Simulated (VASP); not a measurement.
Si62B (a cell with a defect): single point with LDA

Si62B (a cell with a defect):

```
CELL_PARAMETERS angstrom
10.86000 0.00000 0.00000
0.00000 10.86000 0.00000
0.00000 0.00000 10.86000
ATOMIC_POSITIONS crystal
Si 0.50258 0.00110 0.00401
Si 0.63172 0.12279 0.13106
Si 0.75023 0.25019 0.00214
Si 0.87756 0.36866 0.13117
Si 0.76603 0.00822 0.26003
Si 0.00259 0.99770 0.00260
Si 0.12631 0.12363 0.12609
Si 0.24628 0.24959 0.99524
Si 0.37157 0.37285 0.12443
Si 0.49909 0.50126 0.00610
Si 0.62738 0.62873 0.12459
Si 0.75035 0.75423 0.99523
Si 0.87665 0.87393 0.12603
Si 0.25212 0.99972 0.25076
Si 0.37697 0.12336 0.37826
Si 0.49608 0.24524 0.24702
Si 0.57160 0.42845 0.32632
Si 0.75485 0.50403 0.24715
Si 0.87683 0.62317 0.37825
Si 0.50938 0.00788 0.50331
Si 0.63808 0.14105 0.62475
Si 0.85887 0.36170 0.62460
Si 0.75150 0.00564 0.74812
Si 0.87695 0.12347 0.87904
Si 0.99916 0.49769 0.00396
Si 0.12593 0.62294 0.12721
Si 0.25117 0.74899 0.00046
Si 0.37730 0.87426 0.12710
Si 0.99196 0.23417 0.26007
Si 0.11871 0.36984 0.37576
Si 0.24806 0.49598 0.25247
Si 0.37786 0.62236 0.37321
Si 0.50421 0.75226 0.25253
Si 0.63049 0.88144 0.37583
Si 0.98993 0.01034 0.48775
Si 0.12092 0.12471 0.62155
Si 0.24952 0.25002 0.50072
Si 0.37389 0.37271 0.62964
Si 0.49691 0.50328 0.51002
Si 0.62760 0.62615 0.62965
Si 0.75027 0.75065 0.50083
Si 0.87562 0.87932 0.62156
Si 0.24902 0.00012 0.74712
Si 0.37514 0.12174 0.87494
Si 0.50244 0.25050 0.75304
Si 0.62323 0.37724 0.87994
Si 0.75011 0.49781 0.75299
Si 0.87842 0.62533 0.87518
Si 0.00046 0.74816 0.25085
Si 0.12219 0.87808 0.37314
Si 0.99211 0.49063 0.50336
Si 0.12384 0.62331 0.62431
Si 0.24858 0.75148 0.49566
Si 0.37676 0.87618 0.62431
Si 0.99471 0.24896 0.74810
Si 0.12074 0.37622 0.87181
Si 0.24917 0.50071 0.75067
Si 0.37687 0.62343 0.87574
Si 0.49961 0.75101 0.75057
Si 0.62393 0.87971 0.87155
Si 0.00011 0.75118 0.74717
Si 0.12620 0.87403 0.87413
B 0.90784 0.09231 0.34508
```

| Quantity | Value |
| --- | --- |
| Program | VASP 6.6.1 |
| Task | single point |
| Functional | LDA |
| Potentials or basis | VASP PAW LDA potentials, release 64 (Si, B) |
| Cutoff | 520 eV |
| k mesh | 1 × 1 × 1 |
| Occupations | fermi-dirac, width 0.05 eV |
| Spin | collinear spin, zero start |
| Dipole correction | no |
| Charge | -2 |
| Further INCAR settings | LREAL = Auto; ALGO = Normal; EDIFF = 1e-06; NBANDS = 166; NELECT = 253.0 |

```yaml
Largest_force: 0.028 eV/Å
Net_moment: 0.00 μB per cell
Valence_electrons_inside_the_program's_atomic_spheres: Si 1.71, 1.70, 1.72, 1.69, 1.65 (each value once); B 1.78
```

Forces on the atoms (eV/Å):
```
Si  -0.003  0.003 -0.005
Si  -0.007 -0.001  0.000
Si   0.006 -0.007 -0.001
Si  -0.006  0.002 -0.006
Si   0.021  0.017  0.009
Si   0.004 -0.006  0.004
Si   0.002  0.003  0.002
Si  -0.001  0.001 -0.008
Si   0.004  0.007 -0.003
Si  -0.002  0.002 -0.003
Si  -0.011 -0.005 -0.007
Si   0.012 -0.011 -0.001
Si  -0.011  0.001  0.002
Si  -0.005  0.010 -0.006
Si   0.002 -0.009 -0.002
Si  -0.003 -0.004  0.006
Si   0.010 -0.005  0.001
Si   0.006  0.009  0.004
Si   0.008  0.002  0.004
Si   0.006  0.009  0.011
Si   0.001 -0.003  0.003
Si   0.008  0.007 -0.001
Si  -0.001 -0.004 -0.006
Si  -0.009  0.005 -0.003
Si   0.000  0.008  0.009
Si   0.007 -0.006 -0.003
Si   0.000  0.003  0.002
Si   0.003 -0.006  0.002
Si  -0.015 -0.020  0.010
Si   0.006  0.003  0.003
Si   0.003 -0.001  0.004
Si  -0.003  0.001 -0.003
Si   0.005 -0.005  0.003
Si  -0.011 -0.003  0.001
Si  -0.003  0.002  0.000
Si   0.002  0.006  0.002
Si   0.000  0.002  0.000
Si   0.003  0.004  0.002
Si  -0.003  0.002  0.010
Si   0.000  0.004  0.003
Si  -0.003 -0.002 -0.006
Si  -0.007 -0.001  0.004
Si   0.002 -0.011 -0.002
Si  -0.003  0.009  0.004
Si   0.004 -0.004 -0.003
Si   0.000 -0.004  0.002
Si  -0.005 -0.003  0.001
Si  -0.008 -0.002 -0.008
Si  -0.008  0.002 -0.010
Si   0.003 -0.009 -0.005
Si  -0.006 -0.003  0.010
Si  -0.004 -0.007 -0.013
Si   0.001  0.002  0.021
Si   0.005  0.003 -0.015
Si   0.004 -0.003 -0.002
Si  -0.002  0.007 -0.005
Si   0.003 -0.002  0.000
Si   0.001 -0.002 -0.001
Si  -0.003 -0.001  0.000
Si  -0.006 -0.001  0.008
Si   0.010  0.003  0.001
Si  -0.005  0.007 -0.005
B    0.002  0.006 -0.015
```

Levels at points of the mesh, in eV from the Fermi level:
Spin up:
| k point | band 124 | band 125 | band 126 | band 127 | band 128 | band 129 |
| --- | --- | --- | --- | --- | --- | --- |
| (0.00, 0.00, 0.00) | -0.79 | -0.76 | -0.40 | 0.08 | 0.11 | 0.12 |
Spin down:
```
           k point  band 122  band 123  band 124  band 125  band 126  band 127  band 128  band 129  band 130  band 131
(0.00, 0.00, 0.00)     -1.48     -0.81     -0.79     -0.76     -0.40      0.08      0.11      0.12      0.13      0.15
```

Wall time 8.7 min on 1 thread of Intel(R) Xeon(R) Platinum 8488C (Sapphire Rapids), with other jobs on the host, peak memory 0.92 GiB.

Caveat: the k points lie up to 0.58 Å⁻¹ apart; the cell carries a net charge on a neutralising background, which shifts energy and pressure; the cell is charged against a uniform background, so pressure and absolute levels hang on convention; no moment was typed at the start, so none could form.
